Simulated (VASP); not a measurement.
# Ce (P6_3/mmc) in VASP: relaxation of shape and atoms at fixed volume with PBE+U

Aim: the relaxation of shape and atoms at fixed volume of Ce with PBE+U.

All numbers are computed with VASP 6.6.1; they aren't measurements. Logs are shortened: lines on timing, memory, paths and dates and some standing lists are left out, and cuts for length are marked.

### 1 The cell of the first run

The structure is hexagonal, space group P6_3/mmc (No. 194). The conventional cell has a = 3.667 Å, b = 3.667 Å, c = 11.798 Å, α = 90.00°, β = 90.00°, γ = 120.00°. Ce (site symmetry -3m) has 12 Ce at 3.63 to 3.67 Å within 4.8 Å. Ce (site symmetry -6m2) has 12 Ce at 3.63 to 3.67 Å within 4.8 Å.

This isn't the form of Ce at room conditions, which is fcc.

### 2 Relaxation of shape and atoms at fixed volume, PBE+U, collinear spin, ferromagnetic start

The input, INCAR:

```
SYSTEM = Ce
PREC = Accurate ; ENCUT = 600
EDIFF = 1E-6 ; ISMEAR = 0
SIGMA = 0.05 ; LREAL = .False.
LASPH = .True. ; NELM = 150
ALGO = Normal ; ISIF = 4
LWAVE = .False. ; LCHARG = .False.
ISPIN = 2 ; MAGMOM = 1.19 1.19 1.15 1.15
LORBIT = 11 ; LMAXMIX = 6
LDAU = .True. ; LDAUTYPE = 2
LDAUL = 3 ; LDAUU = 5
LDAUJ = 0 ; LDAUPRINT = 1
GGA = PE ; IBRION = 2
NSW = 60 ; EDIFFG = -0.04
```

The input, KPOINTS:

```
Automatic mesh
0
Gamma
  6 6 2
  0 0 0
```

The input, POSCAR:

```
Ce
1.0
    3.6669042769      0.0000000000      0.0000000000
   -1.8334521384      3.1756322570      0.0000000000
    0.0000000000      0.0000000000     11.7982888272
Ce
4
Direct
    0.0000000000      0.0000000000      0.0000000000
    0.0000000000      0.0000000000      0.5000000000
    0.3333333333      0.6666666667      0.2500000000
    0.6666666667      0.3333333333      0.7500000000
```

Potentials or basis: VASP PAW PBE potentials, release 64 (Ce).

Run with:

```
$ cat potpaw_PBE.64/Ce/POTCAR > POTCAR
$ mpirun -np 1 vasp_std > vasp.out
```

OUTCAR:

```text
SYSTEM = Ce
   PREC = Accurate
   ENCUT = 600
   EDIFF = 1E-6
   ISMEAR = 0
   LREAL = .False.
   LASPH = .True.
   NELM = 150
   ISIF = 4
   ISPIN = 2
   LORBIT = 11
   GGA = PE
   IBRION = 2
   NSW = 60
   EDIFFG = -0.04

 ion  position               nearest neighbor table
   1  0.000  0.000  0.000-
   2  0.000  0.000  0.500-
   3  0.333  0.667  0.250-
   4  0.667  0.333  0.750-

  LATTYP: Found a hexagonal cell.
 ALAT       =     3.6669042769
 C/A-ratio  =     3.2175066313

  Lattice vectors:

 A1 = (   3.6669042769,   0.0000000000,   0.0000000000)
 A2 = (  -1.8334521384,   3.1756322570,   0.0000000000)
 A3 = (   0.0000000000,   0.0000000000,  11.7982888272)

Analysis of symmetry for initial positions (statically):
=====================================================================
 Subroutine PRICEL returns:
 Original cell was already a primitive cell.

 Routine SETGRP: Setting up the symmetry group for a
 hexagonal supercell.

 Subroutine GETGRP returns: Found 24 space group operations
 (whereof 12 operations were pure point group operations)
 out of a pool of 24 trial point group operations.

The static configuration has the point symmetry D_3d.
 The point group associated with its full space group is D_6h.

Analysis of symmetry for dynamics (positions and initial velocities):
=====================================================================
 Subroutine PRICEL returns:
 Original cell was already a primitive cell.

 Routine SETGRP: Setting up the symmetry group for a
 hexagonal supercell.

 Subroutine GETGRP returns: Found 24 space group operations
 (whereof 12 operations were pure point group operations)
 out of a pool of 24 trial point group operations.

The dynamic configuration has the point symmetry D_3d.
 The point group associated with its full space group is D_6h.

Analysis of structural, dynamic, and magnetic symmetry:
=====================================================================
 Subroutine PRICEL returns:
 Original cell was already a primitive cell.

 Routine SETGRP: Setting up the symmetry group for a
 hexagonal supercell.

 Subroutine GETGRP returns: Found 24 space group operations
 (whereof 12 operations were pure point group operations)
 out of a pool of 24 trial point group operations.

The overall configuration has the point symmetry D_3d.
 The point group associated with its full space group is D_6h.

 Subroutine INISYM returns: Found 24 space group operations
 (whereof 12 operations are pure point group operations),
 and found     1 'primitive' translations

----------------------------------------------------------------------------------------

                                     Primitive cell

  volume of cell :     137.3880

  direct lattice vectors                    reciprocal lattice vectors
     3.666904277  0.000000000  0.000000000     0.272709600  0.157448961  0.000000000
    -1.833452138  3.175632257  0.000000000     0.000000000  0.314897922  0.000000000
     0.000000000  0.000000000 11.798288827     0.000000000  0.000000000  0.084758054

  length of vectors
     3.666904277  3.666904277 11.798288827     0.314897922  0.314897922  0.084758054

  position of ions in fractional coordinates (direct lattice)
     0.000000000  0.000000000  0.000000000
     0.000000000  0.000000000  0.500000000
     0.333333333  0.666666667  0.250000000
     0.666666667  0.333333333  0.750000000

  ion indices of the primitive-cell ions
   primitive index   ion index
                 1           1
                 2           2
                 3           3
                 4           4

----------------------------------------------------------------------------------------

 KPOINTS: Automatic mesh

Automatic generation of k-mesh.
 Grid dimensions read from file:
 generate k-points for:    6    6    2

 Generating k-lattice:

  Cartesian coordinates                     Fractional coordinates (reciprocal lattice)
     0.045451600  0.026241494  0.000000000     0.166666667  0.000000000  0.000000000
     0.000000000  0.052482987  0.000000000     0.000000000  0.166666667  0.000000000
     0.000000000  0.000000000  0.042379027     0.000000000  0.000000000  0.500000000

  Length of vectors
     0.052482987  0.052482987  0.042379027

  Shift w.r.t. Gamma in fractional coordinates (k-lattice)
     0.000000000  0.000000000  0.000000000

 Subroutine IBZKPT returns following result:
 ===========================================

 Found     14 irreducible k-points:

 Following reciprocal coordinates:
            Coordinates               Weight
  0.000000  0.000000  0.000000      1.000000
  0.166667  0.000000  0.000000      6.000000
  0.333333  0.000000  0.000000      6.000000
  0.500000  0.000000  0.000000      3.000000
  0.166667  0.166667  0.000000      6.000000
  0.333333  0.166667  0.000000     12.000000
  0.333333  0.333333  0.000000      2.000000
  0.000000  0.000000  0.500000      1.000000
  0.166667  0.000000  0.500000      6.000000
  0.333333  0.000000  0.500000      6.000000
  0.500000  0.000000  0.500000      3.000000
  0.166667  0.166667  0.500000      6.000000
  0.333333  0.166667  0.500000     12.000000
  0.333333  0.333333  0.500000      2.000000
   k-points           NKPTS =     14   k-points in BZ     NKDIM =     14   number of bands    NBANDS=     30
   number of dos      NEDOS =    301   number of ions     NIONS =      4
   total plane-waves  NPLWV =  86400
   dimension x,y,z NGX =    30 NGY =   30 NGZ =   96
   dimension x,y,z NGXF=    60 NGYF=   60 NGZF=  192
   ions per type =               4
   NGX,Y,Z   is equivalent  to a cutoff of  13.60, 13.60, 13.53 a.u.
   NGXF,Y,Z  is equivalent  to a cutoff of  27.20, 27.20, 27.05 a.u.
 SYSTEM =  Ce
   PREC   = accura    normal or accurate (medium, high low for compatibility)
   ISTART =      0    job   : 0-new  1-cont  2-samecut
   ICHARG =      2    charge: 1-file 2-atom 10-const
   ISPIN  =      2    spin polarized calculation?
   LNONCOLLINEAR =      F non collinear calculations
   LSORBIT =      F    spin-orbit coupling
   LASPH  =      T    aspherical Exc in radial PAW
   ENCUT  =  600.0 eV  44.10 Ry    6.64 a.u.   7.32  7.32 23.56*2*pi/ulx,y,z
   NELM   =    150;   NELMIN=  2; NELMDL= -5     # of ELM steps
   EDIFF  = 0.1E-05   stopping-criterion for ELM
   LREAL  =      F    real-space projection
   EDIFFG = -.4E-01   stopping-criterion for IOM
   NSW    =     60    number of steps for IOM
   IBRION =      2    ionic relax: 0-MD 1-quasi-New 2-CG
   NFREE  =      1    steps in history (QN), initial steepest desc. (CG)
   ISIF   =      4    stress and relaxation
   ISYM   =      2    0-nonsym 1-usesym 2-fastsym
   POTIM  = 0.5000    time-step for ionic-motion
   TEBEG  =    0.0;   TEEND  =   0.0 temperature during run
   PSTRESS=    0.0 pullay stress
   NELECT =      48.0000    total number of electrons
   NUPDOWN=      -1.0000    fix difference up-down
   EMIN   =  10.00;   EMAX   =-10.00  energy-range for DOS
   EFERMI =   0.00;   METHOD = LEGACY
   ISMEAR =     0;   SIGMA  =   0.05  broadening in eV -4-tet -1-fermi 0-gaus
   EFERMI_NEDOS =   21; number of points for ismear=-14 and -15
   IALGO  =     38    algorithm
   IMIX   =      4    mixing-type and parameters
     AMIX     =   0.40;   BMIX     =  1.00
     AMIX_MAG =   1.60;   BMIX_MAG =  1.00
  volume/ion in A,a.u.               =      34.35       231.78
  Fermi-wavevector in a.u.,A,eV,Ry     =   1.153026  2.178903 18.088513  1.329468
  Thomas-Fermi vector in A             =   2.289673
   LORBIT       =     11    0 simple, 1 ext, 2 COOP (PROOUT), +10 PAW based schemes
 LDA+U is selected, type is set to LDAUTYPE =  2
   angular momentum for each species LDAUL =     3
   U (eV)           for each species LDAUU =   5.0
   J (eV)           for each species LDAUJ =   0.0
   GGA     = PE    functional components
   LHFCALC =     F    Hartree Fock is set to
   AEXX    =    0.0000 exact exchange contribution
   IVDW    =     0    specifies the selected vdW correction
   LEPSILON=     F    determine dielectric tensor
   LRPA    =     F    only Hartree local field effects (RPA)
 conjugate gradient relaxation of ions
 spin polarized calculation
 Gauss-broadening in eV      SIGMA  =   0.05
  energy-cutoff  :      600.00
  volume of cell :      137.39
 maximum number of plane-waves:      4637
 NGX is ok and might be reduce to    30

--------------------------------------- Ionic step        1  -------------------------------------------

 number of electron      48.0000001 magnetization       4.2150840

 Free energy of the ion-electron system (eV)
  ---------------------------------------------------
  ext. energy  EPLUGINS =         0.00000000
  ---------------------------------------------------
  free energy    TOTEN  =       -17.69432439 eV

  energy without entropy =      -17.68334819  energy(sigma->0) =      -17.68883629

------------------------ aborting loop because EDIFF is reached ----------------------------------------

  FORCE on cell =-STRESS in cart. coord.  units (eV):
  Direction    XX          YY          ZZ          XY          YZ          ZX
  --------------------------------------------------------------------------------------
  -------------------------------------------------------------------------------------
  Total       -0.8719077     -0.8719077      0.2116962     -0.0000000      0.0000000      0.0000000
  in kB      -10.1679238    -10.1679238      2.4687372     -0.0000000      0.0000000      0.0000000
  external PRESSURE =      -5.9557035 kB  Pullay stress =       0.0000000 kB
[... 227 lines left out ...]
--------------------------------------- Ionic step        3  -------------------------------------------

 number of electron      48.0000002 magnetization       4.2313818

 Free energy of the ion-electron system (eV)
  ---------------------------------------------------
  ext. energy  EPLUGINS =         0.00000000
  ---------------------------------------------------
  free energy    TOTEN  =       -17.70127816 eV

  energy without entropy =      -17.68966690  energy(sigma->0) =      -17.69547253

 E-fermi :   7.0494     XC(G=0): -10.0748

 val. band max:        7.0439670157   @ k =   0.1667   0.1667   0.0000
 cond. band min:       7.0526014022   @ k =   0.1667   0.1667   0.5000
 fundamental gap:      0.0086343864
 Fermi energy:         7.0494138073

 spin component 1

 k-point     1 :       0.0000    0.0000    0.0000
  band No.  band energies     occupation
      1     -28.5796      1.00000
      2     -28.5701      1.00000
      3     -27.7394      1.00000
      4     -27.7271      1.00000
      5     -11.6282      1.00000
      6     -11.3070      1.00000
[... 451 lines left out ...]
     29       7.3845      0.00000
     30       7.3845      0.00000
 Fermi energy:         7.0494138073

 spin component 2

 k-point     1 :       0.0000    0.0000    0.0000
  band No.  band energies     occupation
      1     -28.2030      1.00000
      2     -28.1942      1.00000
      3     -27.2670      1.00000
      4     -27.2553      1.00000
      5     -11.3431      1.00000
      6     -11.0745      1.00000
[... 482 lines left out ...]
  FREE ENERGIE OF THE ION-ELECTRON SYSTEM (eV)
  ---------------------------------------------------
  free  energy   TOTEN  =       -17.7012781618 eV

  energy  without entropy=      -17.6896669048  energy(sigma->0) =      -17.69547253

 reached required accuracy - stopping structural energy minimisation

 total charge

# of ion       s       p       d       f       tot
--------------------------------------------------
    1        2.097   5.612   0.970   1.009   9.689
    2        2.097   5.612   0.970   1.009   9.689
    3        2.085   5.632   1.087   0.766   9.570
    4        2.085   5.632   1.087   0.766   9.570
--------------------------------------------------
tot          8.364  22.487   4.115   3.552  38.519

 magnetization (x)

# of ion       s       p       d       f       tot
--------------------------------------------------
    1        0.002   0.003   0.073   0.970   1.050
    2        0.002   0.003   0.073   0.970   1.050
    3        0.002   0.006   0.072   0.694   0.774
    4        0.002   0.006   0.072   0.694   0.774
--------------------------------------------------
tot          0.008   0.019   0.291   3.329   3.647
```

Wall time 22 min (1 thread of Intel Xeon 6975P-C (Granite Rapids), shared host); peak memory 0.42 GiB.

What came out:

```yaml
Free_energy: -17.7013 eV
Energy_gained_by_relaxing: 1.7 meV/atom
Ionic_steps: 3
Pressure_after_relaxing: -0.6 GPa
Net_moment: 4.23 μB per cell
Site_moments: Ce +1.05, +0.77 (each value once) μB
Valence_electrons_inside_the_program's_atomic_spheres: Ce 9.69, 9.57 (each value once)
```

Step by step:
```csv
step,energy change (eV),largest force (eV/Å),pressure (GPa),volume (Å³)
1,0.0000,0.0000,-0.60,137.39
2,-0.0062,0.0000,-0.60,137.39
3,-0.0070,0.0000,-0.59,137.39
```

Final structure:
```
Ce
1.0
     3.64360    0.00000    0.00000
    -1.82180    3.15545    0.00000
     0.00000    0.00000   11.94967
Ce
4
Direct
  0.00000 0.00000 0.00000
  0.00000 0.00000 0.50000
  0.33333 0.66667 0.25000
  0.66667 0.33333 0.75000
```

Levels at points of the mesh, in eV from the Fermi level:
Spin up:
```csv
k point,band 23,band 24,band 25,band 26,band 27,band 28,band 29,band 30
"(0.00, 0.00, 0.00)",-0.19,-0.17,0.06,0.06,0.10,0.10,0.25,0.74
"(0.50, 0.00, 0.00)",-0.98,-0.57,-0.51,-0.30,0.03,0.22,0.25,0.26
"(0.00, 0.00, 0.50)",-0.19,-0.19,0.08,0.08,0.08,0.08,0.53,0.53
"(0.50, 0.00, 0.50)",-1.35,-1.35,-0.10,-0.10,0.22,0.22,0.26,0.26
```
Spin down:
```csv
k point,band 20,band 21,band 22,band 23,band 24,band 25
"(0.00, 0.00, 0.00)",-1.80,0.62,0.70,1.21,1.25,1.25
"(0.50, 0.00, 0.00)",-1.14,-0.76,-0.33,-0.22,0.54,1.04
"(0.00, 0.00, 0.50)",-1.74,0.86,0.86,1.31,1.31,1.31
"(0.50, 0.00, 0.50)",-1.49,-1.15,-1.15,0.62,0.62,1.34
```

Eigenvalues of the final occupation matrices:
| site | spin | trace | eigenvalues |
| --- | --- | --- | --- |
| site 1 f | 1 | 0.99 | 0.00 0.00 0.00 0.01 0.01 0.01 0.97 |
| site 1 f | 2 | 0.02 | 0.00 0.00 0.00 0.00 0.00 0.00 0.01 |
| site 2 f | 1 | 0.99 | 0.00 0.00 0.00 0.01 0.01 0.01 0.97 |
| site 2 f | 2 | 0.02 | 0.00 0.00 0.00 0.00 0.00 0.00 0.01 |
| site 3 f | 1 | 0.73 | 0.00 0.00 0.00 0.03 0.23 0.23 0.24 |
| site 3 f | 2 | 0.04 | 0.00 0.00 0.00 0.00 0.00 0.01 0.01 |
| site 4 f | 1 | 0.73 | 0.00 0.00 0.00 0.03 0.23 0.23 0.24 |
| site 4 f | 2 | 0.04 | 0.00 0.00 0.00 0.00 0.00 0.01 0.01 |

Caveat: the magnetic or orbital state may not be the lowest; spin-orbit coupling is left out, which moves the levels of the heavy elements. The state reached can hang on the start; a lower one may exist.
